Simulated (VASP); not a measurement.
TaGe3Ru:

```
CELL_PARAMETERS angstrom
4.90463 0.00000 0.00000
0.00000 4.90463 0.00000
0.00000 0.00000 4.90463
ATOMIC_POSITIONS crystal
Ta 0.00000 0.00000 0.00000
Ge 0.50000 0.00000 0.00000
Ge 0.00000 0.50000 0.00000
Ge 0.00000 0.00000 0.50000
Ru 0.50000 0.50000 0.50000
```

The cell was generated, and may not be a known phase.

* Program: VASP 6.6.1
* Task: relaxation of cell and atoms
* Functional: PBE
* Potentials or basis: VASP PAW PBE potentials, release 64 (Ta_pv, Ge_d, Ru_pv)
* Cutoff: 500 eV
* k mesh: 8 × 8 × 8
* Occupations: gaussian, width 0.1 eV
* Spin: collinear spin, ferromagnetic start
* Starting moments: [0.16, 0.0, 0.0, 0.0, 2.78] μB

At the start: pressure 2.0 GPa; volume 23.60 Å³/atom.

**Question.** Where does the relaxation end?

**Answer.** Over 3 steps the energy falls by 4.2 meV/atom and the volume is 24.27 Å³/atom (+2.9 %); space group Pm-3m (No. 221, to 0.1 Å) before and after; moment 2.99 μB per cell.

Step by step:
```tsv
step	energy change (eV)	largest force (eV/Å)	pressure (GPa)	volume (Å³)
1	0.0000	0.0000	2.04	117.98
2	-0.0155	0.0000	-0.99	123.17
3	-0.0211	0.0000	0.00	121.37
```

Final structure:
```xyz
5
Lattice="4.9512 0.0000 0.0000 0.0000 4.9512 0.0000 0.0000 0.0000 4.9512" Properties=species:S:1:pos:R:3 pbc="T T T"
Ta    0.0000    0.0000    0.0000
Ge    2.4756    0.0000    0.0000
Ge    0.0000    2.4756    0.0000
Ge    0.0000    0.0000    2.4756
Ru    2.4756    2.4756    2.4756
```

Timing: the PBE cell relaxation behind this (5 atoms in its input) took 7.8 min of wall time on 4 MPI ranks of virtual AMD Turin. Launch command: `mpirun -np 4 vasp_std > vasp.out`. The host was shared with other jobs, which can slow a run.
